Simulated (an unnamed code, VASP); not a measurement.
# MoS2 in VASP and in the unnamed code

```xyz
6
Lattice="3.1690 0.0000 0.0000 -1.5845 2.7444 0.0000 0.0000 0.0000 12.3240" Properties=species:S:1:pos:R:3 pbc="T T T"
Mo    0.0000    1.8296    3.0810
Mo    1.5845    0.9148    9.2430
S     0.0000    1.8296    7.6812
S     1.5845    0.9148    1.5192
S     0.0000    1.8296   10.8048
S     1.5845    0.9148    4.6428
```

Alike in both runs: task electric field gradients; functional r2SCAN; k mesh 11 × 11 × 3; occupations fermi-dirac, width 0.02 eV; collinear spin.

|  | VASP | unnamed code |
| --- | --- | --- |
| version | VASP 6.6.1 | unnamed code |
| potentials or method | VASP PAW PBE potentials, release 64 (Mo_sv, S) | plane-wave PAW, scalar-relativistic |
| plane-wave cutoff (eV) | 440 | 500 |
| valence electrons in the cell | 52 | 52 |

VASP gave:

| Quantity | Value |
| --- | --- |
| gap on the k mesh at the Fermi level (eV) | 0.99 |
| pressure (GPa) | 1.0 |
| traceless stress, the component that is largest in VASP (GPa) | -0.59 |
| rms of the force components (eV/Å) | 0.081 |
| net moment per atom (μB) | 0.00 |
| size of Vzz on the site where it differs most (V/Å²) | 79.4 |

**Question.** Estimate the unnamed code's values.

**Answer.** gap on the k mesh at the Fermi level (eV): 0.98; pressure (GPa): 1.1; traceless stress, the component that is largest in VASP (GPa): -0.54; rms of the force components (eV/Å): 0.083; net moment per atom (μB): 0.00; size of Vzz on the site where it differs most (V/Å²): 77.1.

VASP's potentials were made for PBE, not for r2SCAN. Atom by atom the forces differ by 0.002 eV/Å (rms over components). With one functional, cell and mesh, what is left measures potentials, basis and numerics. The unnamed code's warnings: seeded moment not kept, stability check not made.

Run times:

- unnamed code: 8.9 s of wall time on 4 threads of an AMD EPYC 9R45 (Zen 5), started by `dft run input.yaml --threads 4 --pin off --max-ram 10240MiB --backend cpu --events-out ev --progress --plain --runs-dir out`.

Each run was timed once on a host shared with other jobs, which can slow it. A time includes anything else that the run computed. The unnamed code was a development build.
